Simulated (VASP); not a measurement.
A run of VASP 6.6.1:

File INCAR:

```
PREC = Accurate ; ENCUT = 400
EDIFF = 1E-6 ; ISMEAR = 0
SIGMA = 0.1 ; LREAL = F
LASPH = T ; NELM = 120
ALGO = Normal ; ISIF = 2
LWAVE = F ; LCHARG = F
LDIPOL = T ; IDIPOL = 3
DIPOL = 0.5 0.5 0.500 ; GGA = PE
IVDW = 12 ; NBANDS = 18
GGA_COMPAT = F ; NELMDL = -8
```

File KPOINTS:

```
Automatic mesh
0
Gamma
  12 12 1
```

The input POSCAR:

```
Te2Pt
1.0
    4.1390000000      0.0000000000      0.0000000000
   -2.0695000000      3.5844791463      0.0000000000
    0.0000000000      0.0000000000     32.0000000000
Pt Te
1 2
Direct
    0.0000000000      0.0000000000      0.5000000000
    0.3333333333      0.6666666667      0.5457500000
    0.3333333333      0.6666666667      0.4542500000
```

Potentials or basis: VASP PAW PBE potentials, release 64 (Pt, Te).

Launch:

```console
$ cat potpaw_PBE.64/Pt/POTCAR potpaw_PBE.64/Te/POTCAR > POTCAR
$ mpirun -np 1 vasp_std > vasp.out
```

Hardware: 1 thread of Intel(R) Xeon(R) Processor (Emerald Rapids), on a shared host.

Problem. How long does it take, and how much memory?

Solution. It took 4.1 min on 1 thread of Intel(R) Xeon(R) Processor (Emerald Rapids), on a shared host, peak memory 0.47 GiB. Counts: scf iterations 25, k points 19.
